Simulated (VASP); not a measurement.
# GaSb (F-43m) in VASP: single point with LDA

Aim: the single point of GaSb with LDA.

Everything below comes from runs of VASP 6.6.1. Logs are shortened: lines on timing, memory, paths and dates and some standing lists are left out, and cuts for length are marked.

### Step 1. The cell of the first run

The structure is cubic, space group F-43m (No. 216). Conventional cell: a = 6.096 Å, b = 6.096 Å, c = 6.096 Å, α = 90.00°, β = 90.00°, γ = 90.00°. Within 3.5 Å of Ga (site symmetry -43m) lie 4 Sb at 2.64 Å. Sb (site symmetry -43m) has 4 Ga at 2.64 Å within 3.5 Å.

### Step 2. Single point, LDA

Input file INCAR:

```
SYSTEM = GaSb
PREC = Accurate
ENCUT = 500
EDIFF = 1E-6
ISMEAR = 0
SIGMA = 0.01
LREAL = .FALSE.
LASPH = .TRUE.
NELM = 120
ALGO = Normal
ISIF = 2
LWAVE = .FALSE.
LCHARG = .FALSE.
NBANDS = 16
GGA_COMPAT = .FALSE.
```

Input file KPOINTS:

```
Automatic mesh
0
G
  10 10 10
  0 0 0
```

Input file POSCAR:

```
GaSb
1.0
    3.0480000000     -3.0480000000      0.0000000000
    3.0480000000      3.0480000000      0.0000000000
    3.0480000000      0.0000000000      3.0480000000
Ga Sb
1 1
Direct
    0.0000000000      0.0000000000      0.0000000000
    0.7500000000      0.2500000000      0.5000000000
```

Potentials or basis: VASP PAW LDA potentials, release 64 (Ga_d, Sb).

Command:

```sh
cat potpaw_LDA.64/Ga_d/POTCAR potpaw_LDA.64/Sb/POTCAR > POTCAR
mpirun -np 1 vasp_std > vasp.out
```

OUTCAR:

```text
SYSTEM = GaSb
   PREC = Accurate
   ENCUT = 500
   EDIFF = 1E-6
   ISMEAR = 0
   LREAL = .FALSE.
   LASPH = .TRUE.
   NELM = 120
   ISIF = 2

 ion  position               nearest neighbor table
   1  0.000  0.000  0.000-   2 2.64   2 2.64   2 2.64   2 2.64
   2  0.750  0.250  0.500-   1 2.64   1 2.64   1 2.64   1 2.64

  LATTYP: Found a face centered cubic cell.
 ALAT       =     6.0960000000

  Lattice vectors:

 A1 = (   3.0480000000,   0.0000000000,   3.0480000000)
 A2 = (   0.0000000000,  -3.0480000000,   3.0480000000)
 A3 = (   3.0480000000,  -3.0480000000,   0.0000000000)

Analysis of symmetry for initial positions (statically):
=====================================================================
 Subroutine PRICEL returns:
 Original cell was already a primitive cell.

 Routine SETGRP: Setting up the symmetry group for a
 face centered cubic supercell.

 Subroutine GETGRP returns: Found 24 space group operations
 (whereof 24 operations were pure point group operations)
 out of a pool of 48 trial point group operations.

The static configuration has the point symmetry T_d .

Analysis of symmetry for dynamics (positions and initial velocities):
=====================================================================
 Subroutine PRICEL returns:
 Original cell was already a primitive cell.

 Routine SETGRP: Setting up the symmetry group for a
 face centered cubic supercell.

 Subroutine GETGRP returns: Found 24 space group operations
 (whereof 24 operations were pure point group operations)
 out of a pool of 48 trial point group operations.

The dynamic configuration has the point symmetry T_d .

 Subroutine INISYM returns: Found 24 space group operations
 (whereof 24 operations are pure point group operations),
 and found     1 'primitive' translations

----------------------------------------------------------------------------------------

                                     Primitive cell

  volume of cell :      56.6337

  direct lattice vectors                    reciprocal lattice vectors
     3.048000000 -3.048000000  0.000000000     0.164041995 -0.164041995 -0.164041995
     3.048000000  3.048000000  0.000000000     0.164041995  0.164041995 -0.164041995
     3.048000000  0.000000000  3.048000000     0.000000000  0.000000000  0.328083990

  length of vectors
     4.310522938  4.310522938  4.310522938     0.284129069  0.284129069  0.328083990

  position of ions in fractional coordinates (direct lattice)
     0.000000000  0.000000000  0.000000000
     0.750000000  0.250000000  0.500000000

  ion indices of the primitive-cell ions
   primitive index   ion index
                 1           1
                 2           2

----------------------------------------------------------------------------------------

 KPOINTS: Automatic mesh

Automatic generation of k-mesh.
 Grid dimensions read from file:
 generate k-points for:   10   10   10

 Generating k-lattice:

  Cartesian coordinates                     Fractional coordinates (reciprocal lattice)
     0.016404199 -0.016404199 -0.016404199     0.100000000  0.000000000  0.000000000
     0.016404199  0.016404199 -0.016404199     0.000000000  0.100000000  0.000000000
     0.000000000  0.000000000  0.032808399     0.000000000  0.000000000  0.100000000

  Length of vectors
     0.028412907  0.028412907  0.032808399

  Shift w.r.t. Gamma in fractional coordinates (k-lattice)
     0.000000000  0.000000000  0.000000000

 Subroutine IBZKPT returns following result:
 ===========================================

 Found     47 irreducible k-points:

 Following reciprocal coordinates:
            Coordinates               Weight
  0.000000  0.000000  0.000000      1.000000
  0.100000  0.000000  0.000000      8.000000
  0.200000  0.000000  0.000000      8.000000
  0.300000  0.000000  0.000000      8.000000
  0.400000  0.000000  0.000000      8.000000
  0.500000  0.000000  0.000000      4.000000
[... 16 lines left out ...]
  0.300000  0.300000  0.000000     12.000000
  0.400000  0.300000  0.000000     24.000000
 [... further k-points ...]
   k-points           NKPTS =     47   k-points in BZ     NKDIM =     47   number of bands    NBANDS=     16
   number of dos      NEDOS =    301   number of ions     NIONS =      2
   total plane-waves  NPLWV =  32768
   dimension x,y,z NGX =    32 NGY =   32 NGZ =   32
   dimension x,y,z NGXF=    64 NGYF=   64 NGZF=   64
   ions per type =               1   1
   NGX,Y,Z   is equivalent  to a cutoff of  12.34, 12.34, 12.34 a.u.
   NGXF,Y,Z  is equivalent  to a cutoff of  24.68, 24.68, 24.68 a.u.
 SYSTEM =  GaSb
   PREC   = accura    normal or accurate (medium, high low for compatibility)
   ISTART =      0    job   : 0-new  1-cont  2-samecut
   ICHARG =      2    charge: 1-file 2-atom 10-const
   ISPIN  =      1    spin polarized calculation?
   LNONCOLLINEAR =      F non collinear calculations
   LSORBIT =      F    spin-orbit coupling
   LASPH  =      T    aspherical Exc in radial PAW
   ENCUT  =  500.0 eV  36.75 Ry    6.06 a.u.   7.86  7.86  7.86*2*pi/ulx,y,z
   NELM   =    120;   NELMIN=  2; NELMDL= -5     # of ELM steps
   EDIFF  = 0.1E-05   stopping-criterion for ELM
   LREAL  =      F    real-space projection
   EDIFFG = 0.1E-04   stopping-criterion for IOM
   NSW    =      0    number of steps for IOM
   IBRION =     -1    ionic relax: 0-MD 1-quasi-New 2-CG
   NFREE  =      0    steps in history (QN), initial steepest desc. (CG)
   ISIF   =      2    stress and relaxation
   ISYM   =      2    0-nonsym 1-usesym 2-fastsym
   POTIM  = 0.5000    time-step for ionic-motion
   TEBEG  =    0.0;   TEEND  =   0.0 temperature during run
   PSTRESS=    0.0 pullay stress
   NELECT =      18.0000    total number of electrons
   NUPDOWN=      -1.0000    fix difference up-down
   EMIN   =  10.00;   EMAX   =-10.00  energy-range for DOS
   EFERMI =   0.00;   METHOD = LEGACY
   ISMEAR =     0;   SIGMA  =   0.01  broadening in eV -4-tet -1-fermi 0-gaus
   EFERMI_NEDOS =   21; number of points for ismear=-14 and -15
   IALGO  =     38    algorithm
   IMIX   =      4    mixing-type and parameters
     AMIX     =   0.40;   BMIX     =  1.00
     AMIX_MAG =   1.60;   BMIX_MAG =  1.00
  volume/ion in A,a.u.               =      28.32       191.09
  Fermi-wavevector in a.u.,A,eV,Ry     =   1.117225  2.111249 16.982684  1.248192
  Thomas-Fermi vector in A             =   2.253846
   LORBIT       =      0    0 simple, 1 ext, 2 COOP (PROOUT), +10 PAW based schemes
   GGA     = CA    functional components
   LHFCALC =     F    Hartree Fock is set to
   AEXX    =    0.0000 exact exchange contribution
   IVDW    =     0    specifies the selected vdW correction
   LEPSILON=     F    determine dielectric tensor
   LRPA    =     F    only Hartree local field effects (RPA)
 non-spin polarized calculation
 Gauss-broadening in eV      SIGMA  =   0.01
  energy-cutoff  :      500.00
  volume of cell :       56.63
 maximum number of plane-waves:      1459
   NGX = 15   NGY = 15   NGZ = 15

 number of electron      17.9999984 magnetization

 Free energy of the ion-electron system (eV)
  ---------------------------------------------------
  ext. energy  EPLUGINS =         0.00000000
  ---------------------------------------------------
  free energy    TOTEN  =        -8.66860150 eV

  energy without entropy =       -8.66858607  energy(sigma->0) =       -8.66859378

 E-fermi :   4.7930     XC(G=0):  -9.4439

 val. band max:        4.7899116656   @ k =   0.0000   0.0000   0.0000
 cond. band min:       5.1102278123   @ k =   0.5000   0.0000   0.0000
 fundamental gap:      0.3203161468
 Fermi energy:         4.7929572773

 k-point     1 :       0.0000    0.0000    0.0000
  band No.  band energies     occupation
      1     -10.3747      2.00000
      2     -10.3747      2.00000
      3     -10.3747      2.00000
      4     -10.3238      2.00000
      5     -10.3238      2.00000
      6      -6.8023      2.00000
[... 8 lines left out ...]
     15      13.3693      0.00000
     16      13.3693      0.00000

 k-point     2 :       0.1000    0.0000    0.0000
  band No.  band energies     occupation
      1     -10.3775      2.00000
      2     -10.3735      2.00000
      3     -10.3735      2.00000
      4     -10.3239      2.00000
      5     -10.3239      2.00000
      6      -6.6983      2.00000
[... 8 lines left out ...]
     15      12.7129      0.00000
     16      12.7129      0.00000

 k-point     3 :       0.2000    0.0000    0.0000
  band No.  band energies     occupation
      1     -10.3848      2.00000
      2     -10.3705      2.00000
      3     -10.3705      2.00000
      4     -10.3242      2.00000
      5     -10.3242      2.00000
      6      -6.3955      2.00000
[... 8 lines left out ...]
     15      12.2837      0.00000
     16      12.2837      0.00000

 k-point     4 :       0.3000    0.0000    0.0000
  band No.  band energies     occupation
      1     -10.3936      2.00000
      2     -10.3670      2.00000
      3     -10.3670      2.00000
      4     -10.3242      2.00000
      5     -10.3242      2.00000
      6      -5.9311      2.00000
[... 8 lines left out ...]
     15      12.5861      0.00000
     16      12.5861      0.00000
[... 324 lines left out ...]
 k-point    22 :      -0.2000    0.2000    0.0000
  band No.  band energies     occupation
      1     -10.3922      2.00000
      2     -10.3662      2.00000
      3     -10.3662      2.00000
      4     -10.3274      2.00000
      5     -10.3224      2.00000
      6      -6.2549      2.00000
[... 8 lines left out ...]
     15      12.8043      0.00000
     16      13.8730      0.00000

 k-point    23 :       0.3000    0.3000    0.0000
  band No.  band energies     occupation
      1     -10.4084      2.00000
      2     -10.3594      2.00000
      3     -10.3578      2.00000
      4     -10.3269      2.00000
      5     -10.3246      2.00000
      6      -4.8111      2.00000
[... 8 lines left out ...]
     15      12.3508      0.00000
     16      16.1549      0.00000

 k-point    24 :       0.4000    0.3000    0.0000
  band No.  band energies     occupation
      1     -10.4122      2.00000
      2     -10.3572      2.00000
      3     -10.3548      2.00000
      4     -10.3295      2.00000
      5     -10.3230      2.00000
      6      -4.5393      2.00000
[... 8 lines left out ...]
     15      13.3834      0.00000
     16      15.9879      0.00000

 [... further k-points ...]

------------------------ aborting loop because EDIFF is reached ----------------------------------------

  FORCE on cell =-STRESS in cart. coord.  units (eV):
  Direction    XX          YY          ZZ          XY          YZ          ZX
  --------------------------------------------------------------------------------------
  -------------------------------------------------------------------------------------
  Total       -0.3689178     -0.3689178     -0.3689178     -0.0000000      0.0000000      0.0000000
  in kB      -10.4367514    -10.4367514    -10.4367514     -0.0000000      0.0000000      0.0000000
  external PRESSURE =     -10.4367514 kB  Pullay stress =       0.0000000 kB

 VOLUME and BASIS-vectors are now :
 -----------------------------------------------------------------------------
  energy-cutoff  :      500.00
  volume of cell :       56.63
      direct lattice vectors                 reciprocal lattice vectors
     3.048000000 -3.048000000  0.000000000     0.164041995 -0.164041995 -0.164041995
     3.048000000  3.048000000  0.000000000     0.164041995  0.164041995 -0.164041995
     3.048000000  0.000000000  3.048000000     0.000000000  0.000000000  0.328083990

 POSITION                                       TOTAL-FORCE (eV/Angst)
 -----------------------------------------------------------------------------------
      0.00000      0.00000      0.00000         0.000000      0.000000      0.000000
      4.57200     -1.52400      1.52400        -0.000000     -0.000000      0.000000
 -----------------------------------------------------------------------------------
    total drift:                               -0.000000     -0.000000      0.000000

  FREE ENERGIE OF THE ION-ELECTRON SYSTEM (eV)
  ---------------------------------------------------
  free  energy   TOTEN  =        -8.6686014979 eV

  energy  without entropy=       -8.6685860716  energy(sigma->0) =       -8.66859378
```

Run time: 24 s. Hardware: 1 thread of Intel Xeon 8481C, shared host; peak memory 0.18 GiB.

What came out:

```yaml
Free_energy: -8.6686 eV
Pressure: -1.0 GPa
Band_gap_on_the_k_mesh: zero (filled and empty bands touch)
```

Levels at points of the mesh, in eV from the Fermi level:
```tsv
k point	band 5	band 6	band 7	band 8	band 9	band 10	band 11	band 12	band 13	band 14
(0.00, 0.00, 0.00)	-15.12	-11.60	-0.05	0.00	0.00	0.00	2.74	2.74	2.74	5.61
(0.50, 0.00, 0.00)	-15.12	-9.95	-6.46	-1.17	-1.17	0.32	3.71	3.71	6.30	9.25
(0.50, 0.50, 0.00)	-15.11	-9.11	-6.90	-2.62	-2.62	0.82	1.14	8.64	8.64	9.99
```

Caveat: semilocal functionals underestimate gaps, and a narrow one can read as zero; spin-orbit coupling is left out, which moves the levels of the heavy elements.

The gap in the log of VASP goes by the Fermi energy; the results here count the filled bands.